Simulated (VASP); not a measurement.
# SnO (P4/nmm) in VASP: single point with PBE

Aim: the single point of SnO with PBE.

Everything below comes from runs of VASP 6.6.1. Logs are shortened: lines on timing, memory, paths and dates and some standing lists are left out, and cuts for length are marked.

### 1 The cell of the first run

Symmetry: P4/nmm, No. 129, tetragonal system. Conventional cell: a = 3.799 Å, b = 3.799 Å, c = 4.841 Å, α = 90.00°, β = 90.00°, γ = 90.00°. Sn (site symmetry 4mm) has 4 O at 2.22 Å within 2.9 Å. Within 2.9 Å of O (site symmetry -4m2) lie 4 Sn at 2.22 Å and 4 O at 2.69 Å.

### 2 Single point, PBE

Input file INCAR:

```
SYSTEM = SnO
PREC = Accurate
ENCUT = 600
EDIFF = 1E-6
ISMEAR = 0
SIGMA = 0.01
LREAL = .False.
LASPH = .True.
NELM = 120
ALGO = Normal
ISIF = 2
LWAVE = .False.
LCHARG = .False.
GGA = PE
NBANDS = 28
GGA_COMPAT = .False.
```

Input file KPOINTS:

```
Automatic mesh
0
Gamma
  4 4 4
  0 0 0
```

Input file POSCAR:

```
SnO
1.0
    3.7986000000      0.0000000000      0.0000000000
    0.0000000000      3.7986000000      0.0000000000
    0.0000000000      0.0000000000      4.8408000000
Sn O
2 2
Direct
    0.5000000000      0.0000000000      0.2369000000
    0.0000000000      0.5000000000      0.7631000000
    0.0000000000      0.0000000000      0.0000000000
    0.5000000000      0.5000000000      0.0000000000
```

Potentials or basis: VASP PAW PBE potentials, release 64 (Sn_d, O).

Run with:

```console
> cat potpaw_PBE.64/Sn_d/POTCAR potpaw_PBE.64/O/POTCAR > POTCAR
> mpirun -np 1 vasp_std > vasp.out
```

OUTCAR:

```text
SYSTEM = SnO
   PREC = Accurate
   ENCUT = 600
   EDIFF = 1E-6
   ISMEAR = 0
   LREAL = .False.
   LASPH = .True.
   NELM = 120
   ISIF = 2
   GGA = PE

 ion  position               nearest neighbor table
   1  0.500  0.000  0.237-   3 2.22   4 2.22   4 2.22   3 2.22   2 3.53   2 3.53   2 3.53   2 3.53
                             2 3.70   2 3.70   2 3.70   2 3.70
   2  0.000  0.500  0.763-   3 2.22   4 2.22   3 2.22   4 2.22   1 3.53   1 3.53   1 3.53   1 3.53
                             1 3.70   1 3.70   1 3.70   1 3.70
   3  0.000  0.000  0.000-   1 2.22   2 2.22   2 2.22   1 2.22
   4  0.500  0.500  0.000-   1 2.22   2 2.22   1 2.22   2 2.22

  LATTYP: Found a simple tetragonal cell.
 ALAT       =     3.7986000000
 C/A-ratio  =     1.2743642395

  Lattice vectors:

 A1 = (   3.7986000000,   0.0000000000,   0.0000000000)
 A2 = (   0.0000000000,   3.7986000000,   0.0000000000)
 A3 = (   0.0000000000,   0.0000000000,   4.8408000000)

Analysis of symmetry for initial positions (statically):
=====================================================================
 Subroutine PRICEL returns:
 Original cell was already a primitive cell.

 Routine SETGRP: Setting up the symmetry group for a
 simple tetragonal supercell.

 Subroutine GETGRP returns: Found 16 space group operations
 (whereof  8 operations were pure point group operations)
 out of a pool of 16 trial point group operations.

The static configuration has the point symmetry D_2d.
 The point group associated with its full space group is D_4h.

Analysis of symmetry for dynamics (positions and initial velocities):
=====================================================================
 Subroutine PRICEL returns:
 Original cell was already a primitive cell.

 Routine SETGRP: Setting up the symmetry group for a
 simple tetragonal supercell.

 Subroutine GETGRP returns: Found 16 space group operations
 (whereof  8 operations were pure point group operations)
 out of a pool of 16 trial point group operations.

The dynamic configuration has the point symmetry D_2d.
 The point group associated with its full space group is D_4h.

 Subroutine INISYM returns: Found 16 space group operations
 (whereof  8 operations are pure point group operations),
 and found     1 'primitive' translations

----------------------------------------------------------------------------------------

                                     Primitive cell

  volume of cell :      69.8497

  direct lattice vectors                    reciprocal lattice vectors
     3.798600000  0.000000000  0.000000000     0.263254883  0.000000000  0.000000000
     0.000000000  3.798600000  0.000000000     0.000000000  0.263254883  0.000000000
     0.000000000  0.000000000  4.840800000     0.000000000  0.000000000  0.206577425

  length of vectors
     3.798600000  3.798600000  4.840800000     0.263254883  0.263254883  0.206577425

  position of ions in fractional coordinates (direct lattice)
     0.500000000  0.000000000  0.236900000
     0.000000000  0.500000000  0.763100000
     0.000000000  0.000000000  0.000000000
     0.500000000  0.500000000  0.000000000

  ion indices of the primitive-cell ions
   primitive index   ion index
                 1           1
                 2           2
                 3           3
                 4           4

----------------------------------------------------------------------------------------

 KPOINTS: Automatic mesh

Automatic generation of k-mesh.
 Grid dimensions read from file:
 generate k-points for:    4    4    4

 Generating k-lattice:

  Cartesian coordinates                     Fractional coordinates (reciprocal lattice)
     0.065813721  0.000000000  0.000000000     0.250000000  0.000000000  0.000000000
     0.000000000  0.065813721  0.000000000     0.000000000  0.250000000  0.000000000
     0.000000000  0.000000000  0.051644356     0.000000000  0.000000000  0.250000000

  Length of vectors
     0.065813721  0.065813721  0.051644356

  Shift w.r.t. Gamma in fractional coordinates (k-lattice)
     0.000000000  0.000000000  0.000000000

 Subroutine IBZKPT returns following result:
 ===========================================

 Found     18 irreducible k-points:

 Following reciprocal coordinates:
            Coordinates               Weight
  0.000000  0.000000  0.000000      1.000000
  0.250000  0.000000  0.000000      4.000000
  0.500000  0.000000  0.000000      2.000000
  0.250000  0.250000  0.000000      4.000000
  0.500000  0.250000  0.000000      4.000000
  0.500000  0.500000  0.000000      1.000000
[... 10 lines left out ...]
  0.500000  0.250000  0.500000      4.000000
  0.500000  0.500000  0.500000      1.000000
   k-points           NKPTS =     18   k-points in BZ     NKDIM =     18   number of bands    NBANDS=     28
   number of dos      NEDOS =    301   number of ions     NIONS =      4
   total plane-waves  NPLWV =  36000
   dimension x,y,z NGX =    30 NGY =   30 NGZ =   40
   dimension x,y,z NGXF=    60 NGYF=   60 NGZF=   80
   ions per type =               2   2
   NGX,Y,Z   is equivalent  to a cutoff of  13.13, 13.13, 13.74 a.u.
   NGXF,Y,Z  is equivalent  to a cutoff of  26.26, 26.26, 27.47 a.u.
 SYSTEM =  SnO
   PREC   = accura    normal or accurate (medium, high low for compatibility)
   ISTART =      0    job   : 0-new  1-cont  2-samecut
   ICHARG =      2    charge: 1-file 2-atom 10-const
   ISPIN  =      1    spin polarized calculation?
   LNONCOLLINEAR =      F non collinear calculations
   LSORBIT =      F    spin-orbit coupling
   LASPH  =      T    aspherical Exc in radial PAW
   ENCUT  =  600.0 eV  44.10 Ry    6.64 a.u.   7.59  7.59  9.67*2*pi/ulx,y,z
   NELM   =    120;   NELMIN=  2; NELMDL= -5     # of ELM steps
   EDIFF  = 0.1E-05   stopping-criterion for ELM
   LREAL  =      F    real-space projection
   EDIFFG = 0.1E-04   stopping-criterion for IOM
   NSW    =      0    number of steps for IOM
   IBRION =     -1    ionic relax: 0-MD 1-quasi-New 2-CG
   NFREE  =      0    steps in history (QN), initial steepest desc. (CG)
   ISIF   =      2    stress and relaxation
   ISYM   =      2    0-nonsym 1-usesym 2-fastsym
   POTIM  = 0.5000    time-step for ionic-motion
   TEBEG  =    0.0;   TEEND  =   0.0 temperature during run
   PSTRESS=    0.0 pullay stress
   NELECT =      40.0000    total number of electrons
   NUPDOWN=      -1.0000    fix difference up-down
   EMIN   =  10.00;   EMAX   =-10.00  energy-range for DOS
   EFERMI =   0.00;   METHOD = LEGACY
   ISMEAR =     0;   SIGMA  =   0.01  broadening in eV -4-tet -1-fermi 0-gaus
   EFERMI_NEDOS =   21; number of points for ismear=-14 and -15
   IALGO  =     38    algorithm
   IMIX   =      4    mixing-type and parameters
     AMIX     =   0.40;   BMIX     =  1.00
     AMIX_MAG =   1.60;   BMIX_MAG =  1.00
  volume/ion in A,a.u.               =      17.46       117.84
  Fermi-wavevector in a.u.,A,eV,Ry     =   1.359482  2.569048 25.146163  1.848191
  Thomas-Fermi vector in A             =   2.486226
   LORBIT       =      0    0 simple, 1 ext, 2 COOP (PROOUT), +10 PAW based schemes
   GGA     = PE    functional components
   LHFCALC =     F    Hartree Fock is set to
   AEXX    =    0.0000 exact exchange contribution
   IVDW    =     0    specifies the selected vdW correction
   LEPSILON=     F    determine dielectric tensor
   LRPA    =     F    only Hartree local field effects (RPA)
 non-spin polarized calculation
 Gauss-broadening in eV      SIGMA  =   0.01
  energy-cutoff  :      600.00
  volume of cell :       69.85
 maximum number of plane-waves:      2348
   NGX = 15   NGY = 15   NGZ = 19

 number of electron      40.0000023 magnetization

 Free energy of the ion-electron system (eV)
  ---------------------------------------------------
  ext. energy  EPLUGINS =         0.00000000
  ---------------------------------------------------
  free energy    TOTEN  =       -22.65429829 eV

  energy without entropy =      -22.65429829  energy(sigma->0) =      -22.65429829

 E-fermi :   7.2891     XC(G=0): -10.2650

 val. band max:        7.2535770060   @ k =   0.0000   0.0000   0.0000
 cond. band min:       7.3255141311   @ k =   0.5000   0.5000   0.0000
 fundamental gap:      0.0719371251
 Fermi energy:         7.2890725587

 k-point     1 :       0.0000    0.0000    0.0000
  band No.  band energies     occupation
      1     -14.8248      2.00000
      2     -14.3662      2.00000
      3     -14.3662      2.00000
      4     -14.3648      2.00000
      5     -14.3200      2.00000
      6     -14.3113      2.00000
[... 20 lines left out ...]
     27      14.0057      0.00000
     28      14.4119      0.00000

 k-point     2 :       0.2500    0.0000    0.0000
  band No.  band energies     occupation
      1     -14.7921      2.00000
      2     -14.4719      2.00000
      3     -14.3535      2.00000
      4     -14.3524      2.00000
      5     -14.3308      2.00000
      6     -14.3250      2.00000
[... 20 lines left out ...]
     27      14.5042      0.00000
     28      17.6411      0.00000

 k-point     3 :       0.5000    0.0000    0.0000
  band No.  band energies     occupation
      1     -14.6902      2.00000
      2     -14.6902      2.00000
      3     -14.3327      2.00000
      4     -14.3327      2.00000
      5     -14.3274      2.00000
      6     -14.3274      2.00000
[... 20 lines left out ...]
     27      15.7482      0.00000
     28      15.7482      0.00000

 k-point     4 :       0.2500    0.2500    0.0000
  band No.  band energies     occupation
      1     -14.7794      2.00000
      2     -14.5814      2.00000
      3     -14.3601      2.00000
      4     -14.3328      2.00000
      5     -14.3259      2.00000
      6     -14.3248      2.00000
[... 392 lines left out ...]
     27      17.1487      0.00000
     28      17.6456      0.00000

 k-point    17 :       0.5000    0.2500    0.5000
  band No.  band energies     occupation
      1     -14.7191      2.00000
      2     -14.7191      2.00000
      3     -14.3453      2.00000
      4     -14.3453      2.00000
      5     -14.3123      2.00000
      6     -14.3123      2.00000
[... 20 lines left out ...]
     27      17.3449      0.00000
     28      17.3449      0.00000

 k-point    18 :       0.5000    0.5000    0.5000
  band No.  band energies     occupation
      1     -14.7399      2.00000
      2     -14.7399      2.00000
      3     -14.3302      2.00000
      4     -14.3302      2.00000
      5     -14.2994      2.00000
      6     -14.2994      2.00000
[... 20 lines left out ...]
     27      17.3713      0.00000
     28      17.3713      0.00000

------------------------ aborting loop because EDIFF is reached ----------------------------------------

  FORCE on cell =-STRESS in cart. coord.  units (eV):
  Direction    XX          YY          ZZ          XY          YZ          ZX
  --------------------------------------------------------------------------------------
  -------------------------------------------------------------------------------------
  Total        2.3859531      2.3859531      1.8650533      0.0000000      0.0000000      0.0000000
  in kB       54.7278287     54.7278287     42.7796828      0.0000000      0.0000000      0.0000000
  external PRESSURE =      50.7451134 kB  Pullay stress =       0.0000000 kB

 VOLUME and BASIS-vectors are now :
 -----------------------------------------------------------------------------
  energy-cutoff  :      600.00
  volume of cell :       69.85
      direct lattice vectors                 reciprocal lattice vectors
     3.798600000  0.000000000  0.000000000     0.263254883  0.000000000  0.000000000
     0.000000000  3.798600000  0.000000000     0.000000000  0.263254883  0.000000000
     0.000000000  0.000000000  4.840800000     0.000000000  0.000000000  0.206577425

 POSITION                                       TOTAL-FORCE (eV/Angst)
 -----------------------------------------------------------------------------------
      1.89930      0.00000      1.14679         0.000000      0.000000      0.585909
      0.00000      1.89930      3.69401         0.000000      0.000000     -0.585909
      0.00000      0.00000      0.00000         0.000000     -0.000000      0.000000
      1.89930      1.89930      0.00000         0.000000      0.000000      0.000000
 -----------------------------------------------------------------------------------
    total drift:                                0.000000      0.000000      0.000000

  FREE ENERGIE OF THE ION-ELECTRON SYSTEM (eV)
  ---------------------------------------------------
  free  energy   TOTEN  =       -22.6542982880 eV

  energy  without entropy=      -22.6542982874  energy(sigma->0) =      -22.65429829
```

Wall time 33 s (1 thread of Intel Xeon 8481C, shared host); peak memory 0.2 GiB.

What came out:

```
Free energy            : -22.6543 eV
Pressure               : 5.1 GPa
Largest force          : 0.586 eV/Å
Band gap on the k mesh : 0.07 eV (least direct gap 1.98 eV)
```

Forces in eV/Å, atoms in the order of the input:
```
Sn   0.000  0.000  0.586
Sn   0.000  0.000 -0.586
O    0.000  0.000  0.000
O    0.000  0.000  0.000
```

Levels at points of the mesh, in eV from the valence-band top:
```
           k point  band 16  band 17  band 18  band 19  band 20  band 21  band 22  band 23  band 24  band 25
(0.00, 0.00, 0.00)    -6.38    -3.56    -3.26    -3.26     0.00     2.09     4.32     4.70     4.70     5.72
(0.50, 0.00, 0.00)    -5.10    -4.95    -4.95    -2.75    -2.75     3.18     3.18     5.93     5.93     5.98
(0.50, 0.50, 0.00)    -5.24    -2.60    -2.60    -1.91    -1.91     0.07     0.07     4.45     4.45     7.24
(0.00, 0.00, 0.50)    -3.63    -3.28    -3.28    -3.13    -2.28     1.67     2.96     2.96     3.68     7.89
(0.50, 0.00, 0.50)    -5.56    -4.91    -4.91    -1.78    -1.78     2.56     2.56     5.44     5.44     6.68
(0.50, 0.50, 0.50)    -5.68    -2.69    -2.69    -2.60    -2.60     2.33     2.33     4.03     4.03     5.60
```

Caveat: the cell stands under pressure; semilocal functionals underestimate gaps, and a narrow one can read as zero; spin-orbit coupling is left out, which moves the levels of the heavy elements. A k mesh can miss the band edges.
